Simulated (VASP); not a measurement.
Set up this calculation in VASP 6.6.1, as the native input.

* Task: single point
* Functional: PBE
* Dispersion: D3(BJ)
* Potentials or basis: VASP PAW PBE potentials, release 64 (Zn, Se)
* Cutoff: 400 eV
* k mesh: 9 × 9 × 1
* Occupations: gaussian, width 0.02 eV
* Spin: no spin polarisation
* Dipole correction: yes
* Further INCAR settings: ALGO = Normal; EDIFF = 1e-06; NBANDS = 16; NELMDL = -8

The structure of ZnSe lies in POSCAR:

```
ZnSe
1.0
    4.0653987105      0.0000000000      0.0000000000
   -2.0326993553      3.5207385598      0.0000000000
    0.0000000000      0.0000000000     28.0000000000
Zn Se
1 1
Direct
    0.3333333333      0.6666666667      0.5045758536
    0.6666666667      0.3333333333      0.4954241464
```

One way to write it, as run:

INCAR

```
SYSTEM = ZnSe
PREC = Accurate
ENCUT = 400
EDIFF = 1E-6
ISMEAR = 0
SIGMA = 0.02
LREAL = .FALSE.
LASPH = .TRUE.
NELM = 120
ALGO = Normal
ISIF = 2
LWAVE = .FALSE.
LCHARG = .FALSE.
LDIPOL = .TRUE.
IDIPOL = 3
DIPOL = 0.5 0.5 0.500
GGA = PE
IVDW = 12
NBANDS = 16
GGA_COMPAT = .FALSE.
NELMDL = -8
```

KPOINTS

```
regular mesh
0
G
  9 9 1
  0 0 0
```

Potentials or basis: VASP PAW PBE potentials, release 64 (Zn, Se).

The run is started by

```bash
$ cat potpaw_PBE.64/Zn/POTCAR potpaw_PBE.64/Se/POTCAR > POTCAR
$ mpirun -np 1 vasp_std > vasp.out
```

Results of the run:

| Item | Value |
| --- | --- |
| Largest force | 0.008 eV/Å |
| Band gap on the k mesh | 1.88 eV |
| Dispersion energy per atom | -0.136 eV |

Wall time 2.4 min on 1 thread of Intel Xeon 8481C (shared host), peak memory 0.4 GiB.
